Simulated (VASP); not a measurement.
Input of a VASP 6.6.1 run:

The input POSCAR:

```
Al2Ru
1.0
   -1.5604216200      1.5604216200      4.2218055900
    1.5604216200     -1.5604216200      4.2218055900
    1.5604216200      1.5604216200     -4.2218055900
Al Ru
2 1
Direct
    0.6592021900      0.6592021900      0.0000000000
    0.3407978100      0.3407978100      0.0000000000
    0.0000000000      0.0000000000      0.0000000000
```

INCAR.step1

```
SYSTEM = Al2Ru
  PREC = Accurate
  ENCUT = 520
  ISMEAR = 0
  SIGMA = 0.1
  LREAL = .False.
  LASPH = .True.
  NELM = 80
  NBANDS = 17
  GGA = PE
  ALGO = Normal
  EDIFF = 1E-4
  LWAVE = .True.
  LCHARG = .False.
```

The input INCAR.step2:

```
SYSTEM = Al2Ru
  PREC = Accurate
  ENCUT = 520
  EDIFF = 1E-6
  ISMEAR = 0
  SIGMA = 0.1
  LREAL = .False.
  LASPH = .True.
  NELM = 80
  ALGO = Normal
  ISIF = 2
  LWAVE = .False.
  LCHARG = .False.
  METAGGA = R2SCAN
  LMIXTAU = .True.
  NBANDS = 17
  ISTART = 1
```

KPOINTS

```
Automatic mesh
0
Gamma
  20 20 20
  0 0 0
```

Potentials or basis: VASP PAW PBE potentials, release 64 (Al, Ru_pv).

Run with:

```bash
$ cat potpaw_PBE.64/Al/POTCAR potpaw_PBE.64/Ru_pv/POTCAR > POTCAR
$ cp INCAR.step1 INCAR
$ mpirun -np 1 vasp_std > vasp.out
$ cp INCAR.step2 INCAR
$ mpirun -np 1 vasp_std > vasp.out
```

Q: Predict the band gap on the k mesh.

A: Zero (bands 10 and 11 overlap by 0.03 eV).

Q: Predict the pressure.

A: 0.0 GPa.

Forces in eV/Å, atoms in the order of the input:
```
Al   0.000  0.000 -0.005
Al   0.000  0.000  0.005
Ru   0.000  0.000  0.000
```

Caveat: the PAW data sets were made with another functional, which shifts forces and pressure a little.

Run time: the r2SCAN single point behind this (3 atoms in its input) needed 32 min (wall time) on one MPI rank of Intel Xeon Platinum 8259CL (Skylake/Cascade Lake). The host was shared, so the time is rough.
